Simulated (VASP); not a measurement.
Input of a VASP 6.6.1 run:

Contents of POSCAR:

```
Si16C16F
1.0
   -4.3797050000      4.3797050000     -4.3797050000
    4.3797050000      4.3797050000      4.3797050000
    4.3797050000     -4.3797050000     -4.3797050000
Si C F
16 16 1
Direct
    0.0001639600      0.0023020300      0.7498842300
    0.0002022600      0.2526113000      0.4960698500
    0.0001950400      0.4980663300      0.2456460900
    0.0002022000      0.7484861600      0.0001926800
    0.2493469200      0.0015968800      0.4999133400
    0.2555466700      0.2603589300      0.2573415700
    0.2555463700      0.5097610800      0.0079410400
    0.2493484300      0.7523324800      0.7491798700
    0.5001866600      0.0038727200      0.2514548900
    0.4807101900      0.2514086000     -0.0010098700
    0.5001873000      0.5038739300      0.7514543200
    0.5196852400      0.7708840800      0.5184656200
    0.7448368800      0.0049992800      0.0019588800
    0.7448372200      0.2543787800      0.7525817100
    0.7510459500      0.5031973400      0.5000231000
    0.7510474000      0.7524415300      0.2507796800
    0.0001865900     -0.0087581800      0.0015723000
    0.0001866200      0.2539919700      0.7388267900
    0.0001942300      0.5020649500      0.4981475200
    0.0001941800      0.7505660300      0.2496464500
    0.2429890100     -0.0013397000      0.7462421700
    0.2511138500      0.2528978800      0.5018973100
    0.2890213500      0.5363077900      0.2838880800
    0.2511144700      0.7543157200      0.0004797000
    0.5018014900      0.0081128400      0.5023495100
    0.4985924500      0.2531695200      0.2540991600
    0.4985926600      0.5065180200      0.0007513400
    0.5018017000      0.7547678800      0.7556941500
    0.7492762000      0.0019765900      0.2509692800
    0.7113700200      0.2474600400     -0.0049596600
    0.7492755900      0.5033871200      0.7495578500
    0.7573860300      0.7558642900      0.5034461800
    0.0001215100      0.2822292500      0.0298140500
```

Contents of INCAR.step1:

```
PREC = Accurate
ENCUT = 580
ISMEAR = -1
SIGMA = 0.01
LREAL = Auto
LASPH = True
NELM = 120
NBANDS = 90
NELECT = 136.0
GGA = PE
ALGO = Normal
EDIFF = 1E-5
LWAVE = True
LCHARG = False
GGA_COMPAT = False
```

File INCAR.step2:

```
PREC = Accurate
ENCUT = 580
EDIFF = 1E-6
ISMEAR = -1
SIGMA = 0.01
LREAL = Auto
LASPH = True
NELM = 120
ALGO = Normal
ISIF = 2
LWAVE = False
LCHARG = False
METAGGA = R2SCAN
LMIXTAU = True
NBANDS = 90
NELECT = 136.0
ISTART = 1
GGA_COMPAT = False
```

The input KPOINTS:

```
Automatic mesh
0
Gamma
  1 1 1
  0.25 0.25 0.25
```

Potentials or basis: VASP PAW PBE potentials, release 64 (Si, C, F).

Launch:

```console
$ cat potpaw_PBE.64/Si/POTCAR potpaw_PBE.64/C/POTCAR potpaw_PBE.64/F/POTCAR > POTCAR
$ cp INCAR.step1 INCAR
$ mpirun -np 1 vasp_std > vasp.out
$ cp INCAR.step2 INCAR
$ mpirun -np 1 vasp_std > vasp.out
```

(1) What does it give for the largest force?

## Answers

(1) 0.235 eV/Å.

Caveat: the k points lie up to 1.01 Å⁻¹ apart, too coarse for converged energies, forces and pressures; the cell carries a net charge on a neutralising background, which shifts energy and pressure; the PAW data sets were made with another functional, which shifts forces and pressure a little.

Time and hardware: the r2SCAN single point behind this (33 atoms in its input) took 6.7 min of wall time on one MPI rank of Intel Xeon 8481C. The host was shared with other jobs.
